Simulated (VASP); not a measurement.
Si24H11O, 36 atoms in the cell. The cell holds a slab with vacuum, 36 atoms: a = 11.519 Å, b = 7.679 Å, c = 19.869 Å, α = 90.00°, β = 90.00°, γ = 60.00°. 

| Property | Result |
| --- | --- |
| Program | VASP 6.6.1 |
| Task | single point |
| Functional | PBE |
| Potentials or basis | VASP PAW PBE potentials, release 64 (H, Si, O) |
| Cutoff | 520 eV |
| k mesh | 1 × 2 × 1 |
| Occupations | fermi-dirac, width 0.02 eV |
| Spin | collinear spin, ferromagnetic start |
| Dipole correction | no |
| Further INCAR settings | LREAL = Auto; ALGO = Normal; EDIFF = 1e-07; NBANDS = 84 |

Potentials or basis: VASP PAW PBE potentials, release 64 (H, Si, O).

Run with:

```sh
$ cat potpaw_PBE.64/H/POTCAR potpaw_PBE.64/Si/POTCAR potpaw_PBE.64/O/POTCAR > POTCAR
$ mpirun -np 1 vasp_std > vasp.out
```

Hardware: 1 thread of Oxide Virtual Turin-like Processor (shared host).

**Question.** How long does it take, and how much memory?

**Answer.** It took 41 min on 1 thread of Oxide Virtual Turin-like Processor (shared host), peak memory 2 GiB. Counts: scf iterations 32, k points 2.
